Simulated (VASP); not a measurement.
# CoH3 (P6_3/m) in VASP: further runs, part 2 of 2

VASP 6.6.1.

### 4 Relaxation of cell and atoms, PBE

Input file INCAR:

```
SYSTEM = CoH3
  ALGO = Normal
  EDIFF = 1E-6
  EDIFFG = -0.01
  ENCUT = 600
  GGA = PE
  IBRION = 2
  ISIF = 3
  ISMEAR = 0
  LASPH = .TRUE.
  LCHARG = .FALSE.
  LREAL = .FALSE.
  LWAVE = .FALSE.
  NELM = 80
  NSW = 100
  PREC = Accurate
  SIGMA = 0.1
```

Input file KPOINTS:

```
k-points
0
G
  12 12 12
  0 0 0
```

Input file POSCAR:

```
CoH3
1.0
    4.3405476612      0.0000000000      0.0000000000
   -2.1702738306      3.7590245410      0.0000000000
    0.0000000000      0.0000000000      2.5671356373
Co H
2 6
Direct
    0.3333333333      0.6666666667      0.2500000000
    0.6666666667      0.3333333333      0.7500000000
    0.6132423124      0.6947784927      0.7500000000
    0.0815361803      0.3867576876      0.7500000000
    0.3052215073      0.9184638197      0.7500000000
    0.3867576876      0.3052215073      0.2500000000
    0.9184638197      0.6132423124      0.2500000000
    0.6947784927      0.0815361803      0.2500000000
```

Potentials or basis: VASP PAW PBE potentials, release 64 (Co, H).

Command:

```sh
$ cat potpaw_PBE.64/Co/POTCAR potpaw_PBE.64/H/POTCAR > POTCAR
$ mpirun -np 1 vasp_std > vasp.out
```

OUTCAR:

```text
SYSTEM = CoH3
   EDIFF = 1E-6
   EDIFFG = -0.01
   ENCUT = 600
   GGA = PE
   IBRION = 2
   ISIF = 3
   ISMEAR = 0
   LASPH = .TRUE.
   LREAL = .FALSE.
   NELM = 80
   NSW = 100
   PREC = Accurate

 ion  position               nearest neighbor table
   1  0.333  0.667  0.250-   7 1.70   8 1.70   6 1.70   5 1.73   5 1.73   4 1.73   4 1.73   3 1.73
                             3 1.73   2 2.82   2 2.82   2 2.82   2 2.82   2 2.82   2 2.82
   2  0.667  0.333  0.750-   4 1.70   5 1.70   3 1.70   8 1.73   8 1.73   7 1.73   7 1.73   6 1.73
                             6 1.73   1 2.82   1 2.82   1 2.82   1 2.82   1 2.82   1 2.82
   3  0.613  0.695  0.750-   2 1.70   1 1.73   1 1.73
   4  0.082  0.387  0.750-   2 1.70   1 1.73   1 1.73
   5  0.305  0.918  0.750-   2 1.70   1 1.73   1 1.73
   6  0.387  0.305  0.250-   1 1.70   2 1.73   2 1.73
   7  0.918  0.613  0.250-   1 1.70   2 1.73   2 1.73
   8  0.695  0.082  0.250-   1 1.70   2 1.73   2 1.73

  LATTYP: Found a hexagonal cell.
 ALAT       =     4.3405476612
 C/A-ratio  =     0.5914312750

  Lattice vectors:

 A1 = (   4.3405476612,   0.0000000000,   0.0000000000)
[... 204 lines left out ...]
      4       0.7083      2.00000
      5       0.7931      2.00000
      6       0.7931      2.00000
[... 457 lines left out ...]
      4       1.5582      2.00000
      5       1.8837      2.00000
      6       2.2377      2.00000
[... 9 lines left out ...]
     16      10.6806      0.00000
     17      15.2902      0.00000

 [... further k-points ...]

------------------------ aborting loop because EDIFF is reached ----------------------------------------

  FORCE on cell =-STRESS in cart. coord.  units (eV):
  Direction    XX          YY          ZZ          XY          YZ          ZX
  --------------------------------------------------------------------------------------
  -------------------------------------------------------------------------------------
  Total       -0.0208915     -0.0208915      0.0002219     -0.0000008     -0.0000000      0.0000000
  in kB       -0.7991189     -0.7991189      0.0084861     -0.0000294     -0.0000000      0.0000000
  external PRESSURE =      -0.5299173 kB  Pullay stress =       0.0000000 kB

 VOLUME and BASIS-vectors are now :
 -----------------------------------------------------------------------------
  energy-cutoff  :      600.00
  volume of cell :       41.89
      direct lattice vectors                 reciprocal lattice vectors
     4.340547661  0.000000000  0.000000000     0.230385674  0.133013231  0.000000000
    -2.170273831  3.759024541  0.000000000     0.000000000  0.266026462  0.000000000
     0.000000000  0.000000000  2.567135637     0.000000000  0.000000000  0.389539215

 POSITION                                       TOTAL-FORCE (eV/Angst)
 -----------------------------------------------------------------------------------
     -0.00000      2.50602      0.64178        -0.000000      0.000000      0.000000
      2.17027      1.25301      1.92535         0.000000     -0.000000     -0.000000
      1.15395      2.61169      1.92535        -0.004396      0.005083     -0.000000
     -0.48546      1.45383      1.92535         0.006601      0.001266      0.000000
     -0.66849      3.45253      1.92535        -0.002204     -0.006349      0.000000
      1.01633      1.14734      0.64178         0.004396     -0.005083      0.000000
      2.65573      2.30519      0.64178        -0.006601     -0.001266     -0.000000
      2.83876      0.30650      0.64178         0.002204      0.006349     -0.000000
 -----------------------------------------------------------------------------------
    total drift:                               -0.000000      0.000000     -0.000000

  FREE ENERGIE OF THE ION-ELECTRON SYSTEM (eV)
  ---------------------------------------------------
  free  energy   TOTEN  =       -33.2831104408 eV

  energy  without entropy=      -33.2706804170  energy(sigma->0) =      -33.27689543

 reached required accuracy - stopping structural energy minimisation
```

Run time: 3.1 min. Hardware: 1 thread of Intel Xeon 8259CL, shared host; peak memory 0.29 GiB.

What came out:

* Free energy: -33.2831 eV
* Pressure after relaxing: -0.1 GPa
* Largest force after relaxing: 0.007 eV/Å
* Band gap on the k mesh: zero (bands 12 and 13 overlap by 2.02 eV)

Forces in eV/Å, atoms in the order of the input:
```
Co   0.000  0.000  0.000
Co   0.000  0.000  0.000
H   -0.004  0.005  0.000
H    0.007  0.001  0.000
H   -0.002 -0.006  0.000
H    0.004 -0.005  0.000
H   -0.007 -0.001  0.000
H    0.002  0.006  0.000
```

Stress tensor (GPa, compression positive):
```
-0.08  0.00  0.00
 0.00 -0.08  0.00
 0.00  0.00  0.00
```

Final structure:
```cif
data_structure
_symmetry_space_group_name_H-M 'P 1'
_symmetry_Int_Tables_number 1
_cell_length_a 4.3405
_cell_length_b 4.3405
_cell_length_c 2.5671
_cell_angle_alpha 90.000
_cell_angle_beta 90.000
_cell_angle_gamma 120.000
_cell_volume 41.89
loop_
_atom_site_label
_atom_site_type_symbol
_atom_site_fract_x
_atom_site_fract_y
_atom_site_fract_z
_atom_site_occupancy
Co1 Co 0.33333 0.66667 0.25000 1
Co2 Co 0.66667 0.33333 0.75000 1
H1 H 0.61324 0.69478 0.75000 1
H2 H 0.08154 0.38676 0.75000 1
H3 H 0.30522 0.91846 0.75000 1
H4 H 0.38676 0.30522 0.25000 1
H5 H 0.91846 0.61324 0.25000 1
H6 H 0.69478 0.08154 0.25000 1
```

Caveat: the relaxation stopped at its first step, so nothing moved; the run has no spin polarisation.

### 5 The runs side by side

```csv
task,cell,k mesh,cutoff (eV),smearing,gap on the mesh (eV),pressure (GPa),largest force (eV/Å)
single point,"a = 2.568, b = 4.341, c = 4.341 Å, angles 120.0, 90.0, 90.0°, 8 atoms",8 × 6 × 6,520,gaussian 0.2 eV,none,-0.2,-
single point,"a = 4.341, b = 4.341, c = 2.568 Å, angles 90.0, 90.0, 120.0°, 8 atoms",12 × 12 × 12,520,gaussian 0.1 eV,none,-0.2,0.01
relaxation of cell and atoms,"relaxed from a = 4.341, b = 4.341, c = 2.567 Å, angles 90.0, 90.0, 120.0°, 8 atoms",12 × 12 × 12,600,gaussian 0.1 eV,none,-0.1,0.01
```

Alike in all rows: level PBE; potentials or basis VASP PAW PBE potentials, release 64 (Co, H); no spin polarisation.

Caveats: the run has no spin polarisation; the relaxation stopped at its first step, so nothing moved (at least some runs).

Absolute energies hang on the potentials; compare differences alone.
